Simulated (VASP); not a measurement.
Here is a VASP 6.6.1 calculation.

INCAR

```
SYSTEM = TiN
ALGO = Normal
EDIFF = 1E-6
ENCUT = 600
GGA_COMPAT = .False.
ISIF = 2
ISMEAR = 1
LASPH = .True.
LCHARG = .False.
LREAL = Auto
LWAVE = .False.
NBANDS = 158
NELM = 120
PREC = Accurate
SIGMA = 0.1
```

Contents of KPOINTS:

```
k-points
0
Gamma
  3 3 3
  0 0 0
```

Contents of POSCAR:

```
TiN
1.0
   -4.2467410713      4.2467410713      4.2467410713
    4.2467410713     -4.2467410713      4.2467410713
    4.2467410713      4.2467410713     -4.2467410713
Ti N
16 16
Direct
    0.0000000000      0.0000000000      0.0000000000
    0.0000000000      0.2500000000      0.7500000000
    0.0000000000      0.5000000000      0.5000000000
    0.0000000000      0.7500000000      0.2500000000
    0.2500000000      0.0000000000      0.7500000000
    0.2500000000      0.2500000000      0.5000000000
    0.2500000000      0.5000000000      0.2500000000
    0.2500000000      0.7500000000      0.0000000000
    0.5000000000      0.0000000000      0.5000000000
    0.5000000000      0.2500000000      0.2500000000
    0.5000000000      0.5000000000      0.0000000000
    0.5000000000      0.7500000000      0.7500000000
    0.7500000000      0.0000000000      0.2500000000
    0.7500000000      0.2500000000      0.0000000000
    0.7500000000      0.5000000000      0.7500000000
    0.7500000000      0.7500000000      0.5000000000
    0.0000000000      0.0000000000      0.5000000000
    0.0000000000      0.2500000000      0.2500000000
    0.0000000000      0.5000000000      0.0000000000
    0.0000000000      0.7500000000      0.7500000000
    0.2500000000      0.0000000000      0.2500000000
    0.2500000000      0.2500000000      0.0000000000
    0.2500000000      0.5000000000      0.7500000000
    0.2500000000      0.7500000000      0.5000000000
    0.5000000000      0.0000000000      0.0000000000
    0.5000000000      0.2500000000      0.7500000000
    0.5000000000      0.5000000000      0.5000000000
    0.5000000000      0.7500000000      0.2500000000
    0.7500000000      0.0000000000      0.7500000000
    0.7500000000      0.2500000000      0.5000000000
    0.7500000000      0.5000000000      0.2500000000
    0.7500000000      0.7500000000      0.0000000000
```

Potentials or basis: VASP PAW LDA potentials, release 64 (Ti_sv, N).

The run is started by

```sh
$ cat potpaw_LDA.64/Ti_sv/POTCAR potpaw_LDA.64/N/POTCAR > POTCAR
$ mpirun -np 1 vasp_std > vasp.out
```

**Question.** Predict the pressure.

**Answer.** -14.2 GPa.

**Question.** Predict the band gap on the k mesh.

**Answer.** Zero (bands 136 and 137 overlap by 0.75 eV).

Caveat: the cell stands under tension.

Time and hardware: the LDA single point behind this (32 atoms in its input) took 8.6 min of wall time on one MPI rank of AMD EPYC 9755. The host was shared, so the time is rough.
